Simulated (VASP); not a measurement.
# CoSi (P2_13) in VASP: a series of runs

Runs on CoSi. Level: PBE. Tasks: relaxation of the atoms, single point.

Program: VASP 6.6.1. These are calculated values, not measurements. Logs are shortened: lines on timing, memory, paths and dates and some standing lists are left out, and cuts for length are marked.

### 1 The cell of the first run

Symmetry: P2_13, No. 198, cubic system. The conventional cell has a = 4.489 Å, b = 4.489 Å, c = 4.489 Å, α = 90.00°, β = 90.00°, γ = 90.00°. Within 3.1 Å of Co (site symmetry 3) lie 7 Si at 2.34 to 2.47 Å and 6 Co at 2.76 Å. Within 3.1 Å of Si (site symmetry 3) lie 7 Co at 2.34 to 2.47 Å and 6 Si at 2.78 Å.

### 2 Relaxation of the atoms, PBE (11.31 Å³/atom)

INCAR reads:

```
SYSTEM = CoSi
PREC = Accurate ; ENCUT = 520
EDIFF = 1E-6 ; ISMEAR = 0
SIGMA = 0.05 ; LREAL = .FALSE.
LASPH = .TRUE. ; NELM = 80
ALGO = Normal ; ISIF = 2
LWAVE = .FALSE. ; LCHARG = .FALSE.
GGA = PE ; IBRION = 2
NSW = 60 ; EDIFFG = -0.01
```

KPOINTS reads:

```
regular mesh
0
G
  8 8 8
  0 0 0
```

POSCAR reads:

```
CoSi
1.0
    4.4890928046      0.0000000000      0.0000000000
    0.0000000000      4.4890928046      0.0000000000
    0.0000000000      0.0000000000      4.4890928046
Co Si
4 4
Direct
    0.1441353627      0.1441353627      0.1441353627
    0.3558646373      0.8558646373      0.6441353627
    0.6441353627      0.3558646373      0.8558646373
    0.8558646373      0.6441353627      0.3558646373
    0.8429214402      0.8429214402      0.8429214402
    0.6570785598      0.1570785598      0.3429214402
    0.3429214402      0.6570785598      0.1570785598
    0.1570785598      0.3429214402      0.6570785598
```

Potentials or basis: VASP PAW PBE potentials, release 64 (Co, Si).

Started as:

```sh
$ cat potpaw_PBE.64/Co/POTCAR potpaw_PBE.64/Si/POTCAR > POTCAR
$ mpirun -np 1 vasp_std > vasp.out
```

OUTCAR:

```text
SYSTEM = CoSi
   PREC = Accurate
   ENCUT = 520
   EDIFF = 1E-6
   ISMEAR = 0
   LREAL = .FALSE.
   LASPH = .TRUE.
   NELM = 80
   ISIF = 2
   GGA = PE
   IBRION = 2
   NSW = 60
   EDIFFG = -0.01

 ion  position               nearest neighbor table
   1  0.144  0.144  0.144-   5 2.34   6 2.36   7 2.36   8 2.36   7 2.47   8 2.47   6 2.47   3 2.76
                             4 2.76   2 2.76   2 2.76   4 2.76   3 2.76
   2  0.356  0.856  0.644-   6 2.34   5 2.36   7 2.36   8 2.36   7 2.47   8 2.47   5 2.47   1 2.76
                             1 2.76   3 2.76   3 2.76   4 2.76   4 2.76
   3  0.644  0.356  0.856-   7 2.34   6 2.36   5 2.36   8 2.36   8 2.47   6 2.47   5 2.47   1 2.76
                             4 2.76   2 2.76   2 2.76   4 2.76   1 2.76
   4  0.856  0.644  0.356-   8 2.34   6 2.36   7 2.36   5 2.36   6 2.47   5 2.47   7 2.47   1 2.76
                             3 2.76   2 2.76   1 2.76   2 2.76   3 2.76
   5  0.843  0.843  0.843-   1 2.34   2 2.36   3 2.36   4 2.36   3 2.47   4 2.47   2 2.47   6 2.78
                             7 2.78   8 2.78   6 2.78   8 2.78   7 2.78
   6  0.657  0.157  0.343-   2 2.34   1 2.36   3 2.36   4 2.36   3 2.47   4 2.47   1 2.47   8 2.78
                             5 2.78   5 2.78   7 2.78   7 2.78   8 2.78
   7  0.343  0.657  0.157-   3 2.34   2 2.36   1 2.36   4 2.36   4 2.47   2 2.47   1 2.47   8 2.78
                             5 2.78   8 2.78   6 2.78   6 2.78   5 2.78
   8  0.157  0.343  0.657-   4 2.34   2 2.36   3 2.36   1 2.36   2 2.47   1 2.47   3 2.47   7 2.78
                             5 2.78   7 2.78   5 2.78   6 2.78   6 2.78

  LATTYP: Found a simple cubic cell.
 ALAT       =     4.4890928046

  Lattice vectors:

 A1 = (   4.4890928046,   0.0000000000,   0.0000000000)
 A2 = (   0.0000000000,   4.4890928046,   0.0000000000)
 A3 = (   0.0000000000,   0.0000000000,   4.4890928046)

Analysis of symmetry for initial positions (statically):
=====================================================================
 Subroutine PRICEL returns:
 Original cell was already a primitive cell.

 Routine SETGRP: Setting up the symmetry group for a
 simple cubic supercell.

 Subroutine GETGRP returns: Found 12 space group operations
 (whereof  3 operations were pure point group operations)
 out of a pool of 48 trial point group operations.

The static configuration has the point symmetry C_3 .
 The point group associated with its full space group is T   .

Analysis of symmetry for dynamics (positions and initial velocities):
=====================================================================
 Subroutine PRICEL returns:
 Original cell was already a primitive cell.

 Routine SETGRP: Setting up the symmetry group for a
 simple cubic supercell.

 Subroutine GETGRP returns: Found 12 space group operations
 (whereof  3 operations were pure point group operations)
 out of a pool of 48 trial point group operations.

The dynamic configuration has the point symmetry C_3 .
 The point group associated with its full space group is T   .

 Subroutine INISYM returns: Found 12 space group operations
 (whereof  3 operations are pure point group operations),
 and found     1 'primitive' translations

----------------------------------------------------------------------------------------

                                     Primitive cell

  volume of cell :      90.4640

  direct lattice vectors                    reciprocal lattice vectors
     4.489092805  0.000000000  0.000000000     0.222762158  0.000000000  0.000000000
     0.000000000  4.489092805  0.000000000     0.000000000  0.222762158  0.000000000
     0.000000000  0.000000000  4.489092805     0.000000000  0.000000000  0.222762158

  length of vectors
     4.489092805  4.489092805  4.489092805     0.222762158  0.222762158  0.222762158

  position of ions in fractional coordinates (direct lattice)
     0.144135363  0.144135363  0.144135363
     0.355864637  0.855864637  0.644135363
     0.644135363  0.355864637  0.855864637
     0.855864637  0.644135363  0.355864637
     0.842921440  0.842921440  0.842921440
     0.657078560  0.157078560  0.342921440
     0.342921440  0.657078560  0.157078560
     0.157078560  0.342921440  0.657078560

  ion indices of the primitive-cell ions
   primitive index   ion index
                 1           1
                 2           2
                 3           3
                 4           4
                 5           5
                 6           6
                 7           7
                 8           8

----------------------------------------------------------------------------------------

 KPOINTS: regular mesh

Automatic generation of k-mesh.
 Grid dimensions read from file:
 generate k-points for:    8    8    8

 Generating k-lattice:

  Cartesian coordinates                     Fractional coordinates (reciprocal lattice)
     0.027845270  0.000000000  0.000000000     0.125000000  0.000000000  0.000000000
     0.000000000  0.027845270  0.000000000     0.000000000  0.125000000  0.000000000
     0.000000000  0.000000000  0.027845270     0.000000000  0.000000000  0.125000000

  Length of vectors
     0.027845270  0.027845270  0.027845270

  Shift w.r.t. Gamma in fractional coordinates (k-lattice)
     0.000000000  0.000000000  0.000000000

 Subroutine IBZKPT returns following result:
 ===========================================

 Found     45 irreducible k-points:

 Following reciprocal coordinates:
            Coordinates               Weight
  0.000000  0.000000  0.000000      1.000000
  0.125000  0.000000  0.000000      6.000000
  0.250000  0.000000  0.000000      6.000000
  0.375000  0.000000  0.000000      6.000000
  0.500000  0.000000  0.000000      3.000000
  0.125000  0.125000  0.000000     12.000000
[... 16 lines left out ...]
  0.250000  0.125000  0.125000     24.000000
  0.375000  0.125000  0.125000     24.000000
 [... further k-points ...]
   k-points           NKPTS =     45   k-points in BZ     NKDIM =     45   number of bands    NBANDS=     31
   number of dos      NEDOS =    301   number of ions     NIONS =      8
   total plane-waves  NPLWV =  46656
   dimension x,y,z NGX =    36 NGY =   36 NGZ =   36
   dimension x,y,z NGXF=    72 NGYF=   72 NGZF=   72
   ions per type =               4   4
   NGX,Y,Z   is equivalent  to a cutoff of  13.33, 13.33, 13.33 a.u.
   NGXF,Y,Z  is equivalent  to a cutoff of  26.66, 26.66, 26.66 a.u.
 SYSTEM =  CoSi
   PREC   = accura    normal or accurate (medium, high low for compatibility)
   ISTART =      0    job   : 0-new  1-cont  2-samecut
   ICHARG =      2    charge: 1-file 2-atom 10-const
   ISPIN  =      1    spin polarized calculation?
   LNONCOLLINEAR =      F non collinear calculations
   LSORBIT =      F    spin-orbit coupling
   LASPH  =      T    aspherical Exc in radial PAW
   ENCUT  =  520.0 eV  38.22 Ry    6.18 a.u.   8.35  8.35  8.35*2*pi/ulx,y,z
   NELM   =     80;   NELMIN=  2; NELMDL= -5     # of ELM steps
   EDIFF  = 0.1E-05   stopping-criterion for ELM
   LREAL  =      F    real-space projection
   EDIFFG = -.1E-01   stopping-criterion for IOM
   NSW    =     60    number of steps for IOM
   IBRION =      2    ionic relax: 0-MD 1-quasi-New 2-CG
   NFREE  =      1    steps in history (QN), initial steepest desc. (CG)
   ISIF   =      2    stress and relaxation
   ISYM   =      2    0-nonsym 1-usesym 2-fastsym
   POTIM  = 0.5000    time-step for ionic-motion
   TEBEG  =    0.0;   TEEND  =   0.0 temperature during run
   PSTRESS=    0.0 pullay stress
   NELECT =      52.0000    total number of electrons
   NUPDOWN=      -1.0000    fix difference up-down
   EMIN   =  10.00;   EMAX   =-10.00  energy-range for DOS
   EFERMI =   0.00;   METHOD = LEGACY
   ISMEAR =     0;   SIGMA  =   0.05  broadening in eV -4-tet -1-fermi 0-gaus
   EFERMI_NEDOS =   21; number of points for ismear=-14 and -15
   IALGO  =     38    algorithm
   IMIX   =      4    mixing-type and parameters
     AMIX     =   0.40;   BMIX     =  1.00
     AMIX_MAG =   1.60;   BMIX_MAG =  1.00
  volume/ion in A,a.u.               =      11.31        76.31
  Fermi-wavevector in a.u.,A,eV,Ry     =   1.361186  2.572268 25.209233  1.852826
  Thomas-Fermi vector in A             =   2.487783
   LORBIT       =      0    0 simple, 1 ext, 2 COOP (PROOUT), +10 PAW based schemes
   GGA     = PE    functional components
   LHFCALC =     F    Hartree Fock is set to
   AEXX    =    0.0000 exact exchange contribution
   IVDW    =     0    specifies the selected vdW correction
   LEPSILON=     F    determine dielectric tensor
   LRPA    =     F    only Hartree local field effects (RPA)
 conjugate gradient relaxation of ions
 non-spin polarized calculation
 Gauss-broadening in eV      SIGMA  =   0.05
  energy-cutoff  :      520.00
  volume of cell :       90.46
 maximum number of plane-waves:      2469
 NGX is ok and might be reduce to    36
   NGX = 17   NGY = 17   NGZ = 17

--------------------------------------- Ionic step        1  -------------------------------------------

 number of electron      52.0000021 magnetization

 Free energy of the ion-electron system (eV)
  ---------------------------------------------------
  ext. energy  EPLUGINS =         0.00000000
  ---------------------------------------------------
  free energy    TOTEN  =       -54.65766685 eV

  energy without entropy =      -54.65547688  energy(sigma->0) =      -54.65657187

------------------------ aborting loop because EDIFF is reached ----------------------------------------

  FORCE on cell =-STRESS in cart. coord.  units (eV):
  Direction    XX          YY          ZZ          XY          YZ          ZX
  --------------------------------------------------------------------------------------
  -------------------------------------------------------------------------------------
  Total       -4.5461474     -4.5461474     -4.5461474      0.0000000      0.0000000      0.0000000
  in kB      -80.5152873    -80.5152873    -80.5152873      0.0000000      0.0000000      0.0000000
  external PRESSURE =     -80.5152873 kB  Pullay stress =       0.0000000 kB
[... 153 lines left out ...]
  energy  without entropy=      -54.6561483994  energy(sigma->0) =      -54.65724647

--------------------------------------- Ionic step        5  -------------------------------------------

 number of electron      52.0000013 magnetization

 Free energy of the ion-electron system (eV)
  ---------------------------------------------------
  ext. energy  EPLUGINS =         0.00000000
  ---------------------------------------------------
  free energy    TOTEN  =       -54.65839774 eV

  energy without entropy =      -54.65620260  energy(sigma->0) =      -54.65730017

 E-fermi :  11.5132     XC(G=0): -12.6692

 val. band max:       11.5090452073   @ k =   0.5000   0.5000   0.3750
 cond. band min:      11.6388050092   @ k =   0.5000   0.3750   0.3750
 fundamental gap:      0.1297598018
 Fermi energy:        11.5132120672

 k-point     1 :       0.0000    0.0000    0.0000
  band No.  band energies     occupation
      1      -1.8291      2.00000
      2       3.5243      2.00000
      3       3.5243      2.00000
      4       3.5243      2.00000
      5       6.2229      2.00000
      6       6.2229      2.00000
[... 805 lines left out ...]
     30      13.3915      0.00000
     31      14.2030      0.00000

 [... further k-points ...]

------------------------ aborting loop because EDIFF is reached ----------------------------------------

  FORCE on cell =-STRESS in cart. coord.  units (eV):
  Direction    XX          YY          ZZ          XY          YZ          ZX
  --------------------------------------------------------------------------------------
  -------------------------------------------------------------------------------------
  Total       -4.3839917     -4.3839917     -4.3839917     -0.0000000      0.0000000      0.0000000
  in kB      -77.6434018    -77.6434018    -77.6434018     -0.0000000      0.0000000      0.0000000
  external PRESSURE =     -77.6434018 kB  Pullay stress =       0.0000000 kB
[... 23 lines left out ...]
  FREE ENERGIE OF THE ION-ELECTRON SYSTEM (eV)
  ---------------------------------------------------
  free  energy   TOTEN  =       -54.6583977424 eV

  energy  without entropy=      -54.6562025993  energy(sigma->0) =      -54.65730017

 reached required accuracy - stopping structural energy minimisation
```

Run time: 3.4 min. Hardware: 1 thread of Intel Xeon Platinum 8488C (Sapphire Rapids), shared host; peak memory 0.26 GiB.

Results:

```
Free energy                  : -54.6584 eV
Energy gained by relaxing    : 0.1 meV/atom
Ionic steps                  : 5
Pressure after relaxing      : -7.8 GPa
Largest force after relaxing : 0.004 eV/Å
Band gap on the k mesh       : zero (bands 26 and 27 overlap by 0.20 eV)
```

Forces in eV/Å, atoms in the order of the input:
```
Co  -0.002 -0.002 -0.002
Co   0.002  0.002 -0.002
Co  -0.002  0.002  0.002
Co   0.002 -0.002  0.002
Si   0.002  0.002  0.002
Si  -0.002 -0.002  0.002
Si   0.002 -0.002 -0.002
Si  -0.002  0.002 -0.002
```

The path:
| step | energy change (eV) | largest force (eV/Å) | pressure (GPa) |
| --- | --- | --- | --- |
| 1 | 0.0000 | 0.0398 | -8.05 |
| 2 | -0.0004 | 0.0302 | -8.01 |
| 3 | -0.0007 | 0.0156 | -7.90 |
| 4 | -0.0007 | 0.0142 | -7.91 |
| 5 | -0.0007 | 0.0042 | -7.76 |

Final structure:
```yaml
crystal:
  lattice:
    - [4.48909, 0.00000, 0.00000]
    - [0.00000, 4.48909, 0.00000]
    - [0.00000, 0.00000, 4.48909]
  atoms:
    - { symbol: Co, position: [0.14326, 0.14326, 0.14326] }
    - { symbol: Co, position: [0.35674, 0.85674, 0.64326] }
    - { symbol: Co, position: [0.64326, 0.35674, 0.85674] }
    - { symbol: Co, position: [0.85674, 0.64326, 0.35674] }
    - { symbol: Si, position: [0.84251, 0.84251, 0.84251] }
    - { symbol: Si, position: [0.65749, 0.15749, 0.34251] }
    - { symbol: Si, position: [0.34251, 0.65749, 0.15749] }
    - { symbol: Si, position: [0.15749, 0.34251, 0.65749] }
```

Caveat: the run has no spin polarisation. Spin polarisation is off, so any magnetic state and its effect on volume and gap are missing.

### 3 Single point, PBE (10.44 Å³/atom)

This run uses another cell than the first one, of 10.44 Å³/atom.

INCAR reads:

```
PREC = Accurate ; ENCUT = 520
EDIFF = 1E-6 ; ISMEAR = 0
SIGMA = 0.05 ; LREAL = F
LASPH = T ; NELM = 60
ALGO = Normal ; ISIF = 2
LWAVE = F ; LCHARG = F
GGA = PE ; NBANDS = 36
```

KPOINTS reads:

```
Automatic mesh
0
Gamma
  8 8 8
```

POSCAR reads:

```
CoSi
1.0
    4.3709034673      0.0000000000      0.0000000000
    0.0000000000      4.3709034673      0.0000000000
    0.0000000000      0.0000000000      4.3709034673
Co Si
4 4
Direct
    0.1463861127      0.1463861127      0.1463861127
    0.3536138873      0.8536138873      0.6463861127
    0.6463861127      0.3536138873      0.8536138873
    0.8536138873      0.6463861127      0.3536138873
    0.8436852272      0.8436852272      0.8436852272
    0.6563147728      0.1563147728      0.3436852272
    0.3436852272      0.6563147728      0.1563147728
    0.1563147728      0.3436852272      0.6563147728
```

Potentials or basis: VASP PAW PBE potentials, release 64 (Co, Si).

Started as:

```sh
$ cat potpaw_PBE.64/Co/POTCAR potpaw_PBE.64/Si/POTCAR > POTCAR
$ mpirun -np 1 vasp_std > vasp.out
```

OUTCAR:

```text
PREC = Accurate
   ENCUT = 520
   EDIFF = 1E-6
   ISMEAR = 0
   LREAL = F
   LASPH = T
   NELM = 60
   ISIF = 2
   GGA = PE

 ion  position               nearest neighbor table
   1  0.146  0.146  0.146-   5 2.29   6 2.31   7 2.31   8 2.31   7 2.39   8 2.39   6 2.39   3 2.69
                             4 2.69   2 2.69   2 2.69   4 2.69   3 2.69
   2  0.354  0.854  0.646-   6 2.29   5 2.31   7 2.31   8 2.31   7 2.39   8 2.39   5 2.39   1 2.69
                             1 2.69   3 2.69   3 2.69   4 2.69   4 2.69
   3  0.646  0.354  0.854-   7 2.29   6 2.31   5 2.31   8 2.31   8 2.39   6 2.39   5 2.39   1 2.69
                             4 2.69   2 2.69   2 2.69   4 2.69   1 2.69
   4  0.854  0.646  0.354-   8 2.29   6 2.31   7 2.31   5 2.31   6 2.39   5 2.39   7 2.39   1 2.69
                             3 2.69   2 2.69   1 2.69   2 2.69   3 2.69
   5  0.844  0.844  0.844-   1 2.29   2 2.31   3 2.31   4 2.31   3 2.39   4 2.39   2 2.39   6 2.70
                             7 2.70   8 2.70   6 2.70   8 2.70   7 2.70
   6  0.656  0.156  0.344-   2 2.29   1 2.31   3 2.31   4 2.31   3 2.39   4 2.39   1 2.39   8 2.70
                             5 2.70   5 2.70   7 2.70   7 2.70   8 2.70
   7  0.344  0.656  0.156-   3 2.29   2 2.31   1 2.31   4 2.31   4 2.39   2 2.39   1 2.39   8 2.70
                             5 2.70   8 2.70   6 2.70   6 2.70   5 2.70
   8  0.156  0.344  0.656-   4 2.29   2 2.31   3 2.31   1 2.31   2 2.39   1 2.39   3 2.39   7 2.70
[... 1141 lines left out ...]
     36      18.6347      0.00000

 [... further k-points ...]

------------------------ aborting loop because EDIFF is reached ----------------------------------------

  FORCE on cell =-STRESS in cart. coord.  units (eV):
  Direction    XX          YY          ZZ          XY          YZ          ZX
  --------------------------------------------------------------------------------------
  -------------------------------------------------------------------------------------
  Total        5.0757583      5.0757583      5.0757583      0.0000000     -0.0000000      0.0000000
  in kB       97.3863014     97.3863014     97.3863014      0.0000000     -0.0000000      0.0000000
  external PRESSURE =      97.3863014 kB  Pullay stress =       0.0000000 kB

 VOLUME and BASIS-vectors are now :
 -----------------------------------------------------------------------------
  energy-cutoff  :      520.00
  volume of cell :       83.51
      direct lattice vectors                 reciprocal lattice vectors
     4.370903467  0.000000000  0.000000000     0.228785652  0.000000000  0.000000000
     0.000000000  4.370903467  0.000000000     0.000000000  0.228785652  0.000000000
     0.000000000  0.000000000  4.370903467     0.000000000  0.000000000  0.228785652

 POSITION                                       TOTAL-FORCE (eV/Angst)
 -----------------------------------------------------------------------------------
      0.63984      0.63984      0.63984        -0.000034     -0.000034     -0.000034
      1.54561      3.73106      2.82529         0.000034      0.000034     -0.000034
      2.82529      1.54561      3.73106        -0.000034      0.000034      0.000034
      3.73106      2.82529      1.54561         0.000034     -0.000034      0.000034
      3.68767      3.68767      3.68767         0.002479      0.002479      0.002479
      2.86869      0.68324      1.50221        -0.002479     -0.002479      0.002479
      1.50221      2.86869      0.68324         0.002479     -0.002479     -0.002479
      0.68324      1.50221      2.86869        -0.002479      0.002479     -0.002479
 -----------------------------------------------------------------------------------
    total drift:                                0.000000      0.000000      0.000000

  FREE ENERGIE OF THE ION-ELECTRON SYSTEM (eV)
  ---------------------------------------------------
  free  energy   TOTEN  =       -54.6486835209 eV

  energy  without entropy=      -54.6466138055  energy(sigma->0) =      -54.64764866
```

It took 2 min on 1 thread of Intel Xeon Platinum 8259CL at 2.50GHz (Skylake/Cascade Lake), shared host; peak memory 0.26 GiB.

Results:

- Free energy: -54.6487 eV
- Pressure: 9.7 GPa
- Largest force: 0.004 eV/Å
- Band gap on the k mesh: zero (bands 26 and 27 overlap by 0.23 eV)

Forces in eV/Å, atoms in the order of the input:
```
Co   0.000  0.000  0.000
Co   0.000  0.000  0.000
Co   0.000  0.000  0.000
Co   0.000  0.000  0.000
Si   0.002  0.002  0.002
Si  -0.002 -0.002  0.002
Si   0.002 -0.002 -0.002
Si  -0.002  0.002 -0.002
```

Caveat: the cell stands under pressure; the run has no spin polarisation. Spin polarisation is off, so any magnetic state and its effect on volume and gap are missing.
